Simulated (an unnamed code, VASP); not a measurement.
CoSn: VASP beside the unnamed code

The input INCAR:

```
SYSTEM = CoSn
PREC = Accurate
ENCUT = 520
EDIFF = 1E-7
ISMEAR = 0
SIGMA = 0.05
LREAL = .False.
LASPH = .True.
NELM = 60
ALGO = Fast
ISIF = 2
LWAVE = .False.
LCHARG = .False.
GGA = PE
NBANDS = 44
```

KPOINTS

```
Automatic mesh
0
Gamma
  10 10 10
  0 0 0
```

Contents of POSCAR:

```
CoSn
1.0
    5.2956988397      0.0000000000      0.0000000000
   -2.6478494199      4.5862097260      0.0000000000
    0.0000000000      0.0000000000      4.2312003012
Co Sn
3 3
Direct
    0.0000000000      0.5000000000      0.0000000000
    0.5000000000      0.5000000000      0.0000000000
    0.5000000000      0.0000000000      0.0000000000
    0.6666666667      0.3333333333      0.5000000000
    0.3333333333      0.6666666667      0.5000000000
    0.0000000000      0.0000000000      0.0000000000
```

Input for the unnamed code:

```yaml
crystal:
  lattice:
    - [5.2956988397, 0.0, 0.0]
    - [-2.6478494199, 4.586209726, 0.0]
    - [0.0, 0.0, 4.2312003012]
  atoms:
    - { symbol: Co, position: [0.0, 0.5, 0.0] }
    - { symbol: Co, position: [0.5, 0.5, 0.0] }
    - { symbol: Co, position: [0.5, 0.0, 0.0] }
    - { symbol: Sn, position: [0.6666666667, 0.3333333333, 0.5] }
    - { symbol: Sn, position: [0.3333333333, 0.6666666667, 0.5] }
    - { symbol: Sn, position: [0.0, 0.0, 0.0] }
basis:
  ecutwfc: 420
  ecutrho_ratio: 4
kpoints:
  mp_grid: { grid: [10, 10, 10] }
  band_path:
    path:
      - [[0.0, 0.0, 0.0], [0.5, 0.0, 0.0], [0.33333333, 0.33333333, 0.0], [0.0, 0.0, 0.0], [0.0, 0.0, 0.5], [0.5, 0.0, 0.5], [0.33333333, 0.33333333, 0.5], [0.0, 0.0, 0.5]]
      - [[0.5, 0.0, 0.5], [0.5, 0.0, 0.0]]
      - [[0.33333333, 0.33333333, 0.5], [0.33333333, 0.33333333, 0.0]]
    npoints: 14
hamiltonian:
  xc: pbe
scf:
  occupations: { method: gaussian, width: 0.05 }
  n_extra_bands: 30
output:
  forces: true
  stress: true
  eigenvalues: true
  populations: true
  dos: { projected: true, de: 0.02, nscf_kmesh: { grid: [15, 15, 15] } }
  bader: true
```

Alike in both runs: task single point; functional PBE; k mesh 10 × 10 × 10; occupations gaussian, width 0.05 eV; no spin polarisation.

|  | VASP | unnamed code |
| --- | --- | --- |
| version | VASP 6.6.1 | unnamed code |
| potentials or method | VASP PAW PBE potentials, release 64 (Co, Sn_d) | scalar-relativistic, plane waves, PAW |
| plane-wave cutoff (eV) | 520 | 420 |
| valence electrons in the cell | 69 | 93 |

```tsv
	VASP	unnamed code	unnamed code less VASP
gap on the k mesh at the Fermi level (eV)	none	none	-
pressure (GPa)	-0.1	0.0	+0.06
traceless stress, the component that is largest in VASP (GPa)	-0.07	0.00	+0.069
```

A gap of «none» marks a metal or a gap that the smearing closes. VASP's potentials hold 69 valence electrons a cell and the unnamed code's 93, so a difference there can come from the potentials and not from the codes.

Time and hardware:

- unnamed code: 227 s of wall time on 2 threads of an Intel Xeon at 2.5 GHz (Skylake/Cascade Lake), started by `dft run input.yaml --threads 2 --pin off --max-ram 5120MiB --backend cpu --events-out ev --progress --plain --runs-dir out`.

Each run was timed once on a shared host, so it is rough. A time includes anything else that the run computed. The unnamed code was a development build. These times show the scale of the cost.
